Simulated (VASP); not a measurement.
# TlSnCl3 (Pm-3m) in VASP: single point with r2SCAN

Aim: the single point of TlSnCl3 with r2SCAN.

Everything below comes from runs of VASP 6.6.1. Logs are shortened: lines on timing, memory, paths and dates and some standing lists are left out, and cuts for length are marked.

### Step 1. The cell of the first run

The structure is cubic, space group Pm-3m (No. 221). Conventional cell: a = 5.278 Å, b = 5.278 Å, c = 5.278 Å, α = 90.00°, β = 90.00°, γ = 90.00°. Sn (site symmetry m-3m) has 6 Cl at 2.64 Å within 3.5 Å. Tl (site symmetry m-3m) has 12 Cl at 3.73 Å and 8 Sn at 4.57 Å within 4.9 Å. Cl (site symmetry 4/mmm) has 2 Sn at 2.64 Å within 3.5 Å.

### Step 2. Single point, r2SCAN

File POSCAR:

```
TlSnCl3
1.0
    5.2780560000      0.0000000000      0.0000000000
    0.0000000000      5.2780560000      0.0000000000
    0.0000000000      0.0000000000      5.2780560000
Sn Tl Cl
1 1 3
Direct
    0.5000000000      0.5000000000      0.5000000000
    0.0000000000      0.0000000000      0.0000000000
    0.5000000000      0.5000000000      0.0000000000
    0.0000000000      0.5000000000      0.5000000000
    0.5000000000      0.0000000000      0.5000000000
```

File INCAR.step1:

```
  PREC = Accurate
  ENCUT = 550
  ISMEAR = -1
  SIGMA = 0.1
  LREAL = False
  LASPH = True
  NELM = 120
  NBANDS = 32
  GGA = PE
  ALGO = Normal
  EDIFF = 1E-5
  LWAVE = True
  LCHARG = False
  GGA_COMPAT = False
```

File INCAR.step2:

```
  PREC = Accurate
  ENCUT = 550
  EDIFF = 1E-6
  ISMEAR = -1
  SIGMA = 0.1
  LREAL = False
  LASPH = True
  NELM = 120
  ALGO = Normal
  ISIF = 2
  LWAVE = False
  LCHARG = False
  METAGGA = R2SCAN
  LMIXTAU = True
  NBANDS = 32
  ISTART = 1
  GGA_COMPAT = False
```

File KPOINTS:

```
Automatic mesh
0
Gamma
  7 7 7
```

Potentials or basis: VASP PAW PBE potentials, release 64 (Sn_d, Tl_d, Cl).

On the command line:

```sh
cat potpaw_PBE.64/Sn_d/POTCAR potpaw_PBE.64/Tl_d/POTCAR potpaw_PBE.64/Cl/POTCAR > POTCAR
cp INCAR.step1 INCAR
mpirun -np 1 vasp_std > vasp.out
cp INCAR.step2 INCAR
mpirun -np 1 vasp_std > vasp.out
```

OUTCAR:

```text
PREC = Accurate
   ENCUT = 550
   EDIFF = 1E-6
   ISMEAR = -1
   LREAL = False
   LASPH = True
   NELM = 120
   ISIF = 2
   METAGGA = R2SCAN
   ISTART = 1

 ion  position               nearest neighbor table
   1  0.500  0.500  0.500-   3 2.64   4 2.64   5 2.64   3 2.64   5 2.64   4 2.64
   2  0.000  0.000  0.000-
   3  0.500  0.500  0.000-   1 2.64   1 2.64
   4  0.000  0.500  0.500-   1 2.64   1 2.64
   5  0.500  0.000  0.500-   1 2.64   1 2.64

  LATTYP: Found a simple cubic cell.
 ALAT       =     5.2780560000

  Lattice vectors:

 A1 = (   5.2780560000,   0.0000000000,   0.0000000000)
 A2 = (   0.0000000000,   5.2780560000,   0.0000000000)
 A3 = (   0.0000000000,   0.0000000000,   5.2780560000)

Analysis of symmetry for initial positions (statically):
=====================================================================
 Subroutine PRICEL returns:
 Original cell was already a primitive cell.

 Routine SETGRP: Setting up the symmetry group for a
 simple cubic supercell.

 Subroutine GETGRP returns: Found 48 space group operations
 (whereof 48 operations were pure point group operations)
 out of a pool of 48 trial point group operations.

The static configuration has the point symmetry O_h .

Analysis of symmetry for dynamics (positions and initial velocities):
=====================================================================
 Subroutine PRICEL returns:
 Original cell was already a primitive cell.

 Routine SETGRP: Setting up the symmetry group for a
 simple cubic supercell.

 Subroutine GETGRP returns: Found 48 space group operations
 (whereof 48 operations were pure point group operations)
 out of a pool of 48 trial point group operations.

The dynamic configuration has the point symmetry O_h .

 Subroutine INISYM returns: Found 48 space group operations
 (whereof 48 operations are pure point group operations),
 and found     1 'primitive' translations

----------------------------------------------------------------------------------------

                                     Primitive cell

  volume of cell :     147.0354

  direct lattice vectors                    reciprocal lattice vectors
     5.278056000  0.000000000  0.000000000     0.189463696  0.000000000  0.000000000
     0.000000000  5.278056000  0.000000000     0.000000000  0.189463696  0.000000000
     0.000000000  0.000000000  5.278056000     0.000000000  0.000000000  0.189463696

  length of vectors
[... 82 lines left out ...]
   NELM   =    120;   NELMIN=  2; NELMDL=  0     # of ELM steps
   EDIFF  = 0.1E-05   stopping-criterion for ELM
   LREAL  =      F    real-space projection
   EDIFFG = 0.1E-04   stopping-criterion for IOM
   NSW    =      0    number of steps for IOM
   IBRION =     -1    ionic relax: 0-MD 1-quasi-New 2-CG
   NFREE  =      0    steps in history (QN), initial steepest desc. (CG)
   ISIF   =      2    stress and relaxation
   ISYM   =      2    0-nonsym 1-usesym 2-fastsym
   POTIM  = 0.5000    time-step for ionic-motion
   TEBEG  =    0.0;   TEEND  =   0.0 temperature during run
   PSTRESS=    0.0 pullay stress
   NELECT =      48.0000    total number of electrons
   NUPDOWN=      -1.0000    fix difference up-down
   EMIN   =  10.00;   EMAX   =-10.00  energy-range for DOS
   EFERMI =   0.00;   METHOD = LEGACY
   ISMEAR =    -1;   SIGMA  =   0.10  broadening in eV -4-tet -1-fermi 0-gaus
   EFERMI_NEDOS =   21; number of points for ismear=-14 and -15
   IALGO  =     38    algorithm
   IMIX   =      4    mixing-type and parameters
     AMIX     =   0.40;   BMIX     =  1.00
     AMIX_MAG =   1.60;   BMIX_MAG =  1.00
  volume/ion in A,a.u.               =      29.41       198.45
  Fermi-wavevector in a.u.,A,eV,Ry     =   1.127235  2.130166 17.288371  1.270659
  Thomas-Fermi vector in A             =   2.263921
   LORBIT       =      0    0 simple, 1 ext, 2 COOP (PROOUT), +10 PAW based schemes
   METAGGA = R2SCAN    functional components
   LHFCALC =     F    Hartree Fock is set to
   AEXX    =    0.0000 exact exchange contribution
   IVDW    =     0    specifies the selected vdW correction
   LEPSILON=     F    determine dielectric tensor
   LRPA    =     F    only Hartree local field effects (RPA)
 non-spin polarized calculation
  energy-cutoff  :      550.00
  volume of cell :      147.04
 maximum number of plane-waves:      4337
   NGX = 21   NGY = 21   NGZ = 21

 number of electron      47.9999991 magnetization

 Free energy of the ion-electron system (eV)
  ---------------------------------------------------
  ext. energy  EPLUGINS =         0.00000000
  ---------------------------------------------------
  free energy    TOTEN  =      -101.18830632 eV

  energy without entropy =     -101.18478922  energy(sigma->0) =     -101.18654777

 E-fermi :   4.9705     XC(G=0):  -9.0133

 val. band max:        4.7311188548   @ k =   0.4286   0.4286   0.4286
 cond. band min:       5.2754765371   @ k =   0.4286   0.0000   0.0000
 fundamental gap:      0.5443576823
 Fermi energy:         4.9704761880

 k-point     1 :       0.0000    0.0000    0.0000
  band No.  band energies     occupation
      1     -18.2862      2.00000
      2     -18.2862      2.00000
      3     -18.1653      2.00000
      4     -18.1653      2.00000
      5     -18.1653      2.00000
      6     -13.3892      2.00000
[... 689 lines left out ...]
     31      11.6329      0.00000
     32      11.6400      0.00000

------------------------ aborting loop because EDIFF is reached ----------------------------------------

  FORCE on cell =-STRESS in cart. coord.  units (eV):
  Direction    XX          YY          ZZ          XY          YZ          ZX
  --------------------------------------------------------------------------------------
  -------------------------------------------------------------------------------------
  Total        3.9659924      3.9659924      3.9659924      0.0000000      0.0000000     -0.0000000
  in kB       43.2155935     43.2155935     43.2155935      0.0000000      0.0000000     -0.0000000
  external PRESSURE =      43.2155935 kB  Pullay stress =       0.0000000 kB

 VOLUME and BASIS-vectors are now :
 -----------------------------------------------------------------------------
  energy-cutoff  :      550.00
  volume of cell :      147.04
      direct lattice vectors                 reciprocal lattice vectors
     5.278056000  0.000000000  0.000000000     0.189463696  0.000000000  0.000000000
     0.000000000  5.278056000  0.000000000     0.000000000  0.189463696  0.000000000
     0.000000000  0.000000000  5.278056000     0.000000000  0.000000000  0.189463696

 POSITION                                       TOTAL-FORCE (eV/Angst)
 -----------------------------------------------------------------------------------
      2.63903      2.63903      2.63903         0.000000      0.000000      0.000000
      0.00000      0.00000      0.00000         0.000000      0.000000      0.000000
      2.63903      2.63903      0.00000         0.000000      0.000000      0.000000
      0.00000      2.63903      2.63903         0.000000      0.000000      0.000000
      2.63903      0.00000      2.63903         0.000000      0.000000      0.000000
 -----------------------------------------------------------------------------------
    total drift:                               -0.000000      0.000000     -0.000000

  FREE ENERGIE OF THE ION-ELECTRON SYSTEM (eV)
  ---------------------------------------------------
  free  energy   TOTEN  =      -101.1883063246 eV

  energy  without entropy=     -101.1847892202  energy(sigma->0) =     -101.18654777
```

OUTCAR.step1:

```text
PREC = Accurate
   ENCUT = 550
   ISMEAR = -1
   LREAL = False
   LASPH = True
   NELM = 120
[... 923 lines left out ...]
      2.63903      2.63903      0.00000         0.000000      0.000000      0.000000
      0.00000      2.63903      2.63903         0.000000      0.000000      0.000000
      2.63903      0.00000      2.63903         0.000000      0.000000      0.000000
 -----------------------------------------------------------------------------------
    total drift:                               -0.000000      0.000000     -0.000000

  FREE ENERGIE OF THE ION-ELECTRON SYSTEM (eV)
  ---------------------------------------------------
  free  energy   TOTEN  =       -16.0682646279 eV

  energy  without entropy=      -16.0644699424  energy(sigma->0) =      -16.06636729
```

OSZICAR.step1:

```text
N       E                     dE             d eps       ncg     rms          rms(c)
DAV:   1     0.453452870385E+03    0.45345E+03   -0.22797E+04  1304   0.163E+03
DAV:   2     0.433656103233E+02   -0.41009E+03   -0.38622E+03  1416   0.444E+02
DAV:   3    -0.143398351794E+02   -0.57705E+02   -0.55657E+02  1608   0.138E+02
DAV:   4    -0.168754614560E+02   -0.25356E+01   -0.25258E+01  1504   0.323E+01
DAV:   5    -0.169535729446E+02   -0.78111E-01   -0.78092E-01  1824   0.580E+00    0.933E+00
DAV:   6    -0.161714611370E+02    0.78211E+00   -0.11635E+00  1792   0.584E+00    0.560E+00
DAV:   7    -0.160751067786E+02    0.96354E-01   -0.53726E-01  1624   0.301E+00    0.211E+00
DAV:   8    -0.160692466331E+02    0.58601E-02   -0.99302E-02  1760   0.197E+00    0.233E-01
DAV:   9    -0.160677060749E+02    0.15406E-02   -0.11006E-02  1760   0.658E-01    0.114E-01
DAV:  10    -0.160682027479E+02   -0.49667E-03   -0.18075E-03  1576   0.229E-01    0.726E-02
DAV:  11    -0.160682600946E+02   -0.57347E-04   -0.23978E-04  1576   0.832E-02    0.180E-02
DAV:  12    -0.160682646279E+02   -0.45334E-05   -0.44449E-05  1400   0.376E-02
   1 F= -.16068265E+02 E0= -.16066367E+02  d E =-.379469E-02
```

Run time: 3.9 min. Hardware: 1 thread of Intel Xeon 8481C, shared host; peak memory 0.32 GiB.

What came out:

| Quantity | Value |
| --- | --- |
| Free energy | -101.1883 eV |
| Pressure | 4.3 GPa |
| Band gap on the k mesh | 0.54 eV (least direct gap 1.23 eV) |

Caveat: the cell stands under pressure; the PAW data sets were made with another functional, which shifts forces and pressure a little; spin-orbit coupling is left out, which moves the levels of the heavy elements; an odd mesh through Γ misses points on the zone boundary, where band edges can lie.
